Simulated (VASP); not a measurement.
Runs of VASP 6.6.1 on RaS. The structure is that of space group P-6m2 (No. 187), or close to it. The cells are those of the table. 

| cell | k mesh | gap on the mesh (eV) | pressure (GPa) |
| --- | --- | --- | --- |
| a = 4.546, b = 4.546, c = 4.437 Å, angles 90.0, 90.0, 120.0°, 2 atoms | 6 × 6 × 4 | 1.74 | -3.3 |
| a = 4.556, b = 4.556, c = 4.112 Å, angles 90.0, 90.0, 120.0°, 2 atoms | 6 × 6 × 4 | 1.99 | -1.1 |
| a = 4.458, b = 4.458, c = 4.072 Å, angles 90.0, 90.0, 120.0°, 2 atoms | 6 × 6 × 6 | 2.03 | 0.7 |
| a = 4.494, b = 4.494, c = 4.087 Å, angles 90.0, 90.0, 120.0°, 2 atoms | 6 × 6 × 6 | 2.02 | 0.0 |
| a = 4.427, b = 4.427, c = 4.044 Å, angles 90.0, 90.0, 120.0°, 2 atoms | 6 × 6 × 6 | 2.03 | (c) |
| a = 4.490, b = 4.490, c = 4.084 Å, angles 90.0, 90.0, 120.0°, 2 atoms | 6 × 6 × 6 | 2.03 | 0.1 |
| a = 4.659, b = 4.659, c = 4.224 Å, angles 90.0, 90.0, 120.0°, 2 atoms | 6 × 6 × 4 | 1.86 | (a) |
| a = 4.397, b = 4.397, c = 4.035 Å, angles 90.0, 90.0, 120.0°, 2 atoms | 6 × 6 × 6 | 2.02 | (d) |
| a = 4.496, b = 4.496, c = 4.089 Å, angles 90.0, 90.0, 120.0°, 2 atoms | 6 × 6 × 6 | 2.02 | -0.1 |
| a = 4.490, b = 4.490, c = 4.100 Å, angles 90.0, 90.0, 120.0°, 2 atoms | 6 × 6 × 4 | 2.02 | -0.1 |
| a = 4.634, b = 4.634, c = 4.183 Å, angles 90.0, 90.0, 120.0°, 2 atoms | 6 × 6 × 4 | 1.90 | (b) |

Alike in all rows: task single point; level PBE; potentials or basis VASP PAW PBE potentials, release 64 (Ra_sv, S); no spin polarisation; cutoff (eV) 500; smearing gaussian 0.05 eV.

Q: Fill in the values left out.

A: (a) -3.0; (b) -2.5; (c) 1.6; (d) 2.2.

Caveats: spin-orbit coupling is left out, which moves the levels of the heavy elements; the stress differs along the axes, from -7 to -2 GPa (at least some runs); the cell stands under tension (at least some runs).

A k mesh can miss the band edges, and the runs leave out spin-orbit coupling on Ra.

Timing: 11 timed runs behind this (PBE single point; inputs of 2 atoms) took 18 to 24 s of wall time each (median 22 s), on one MPI rank of AMD EPYC 9R45 (Zen 5). Launch command: `mpirun -np 1 vasp_std > vasp.out`. The hosts were shared with other jobs, which can slow a run.
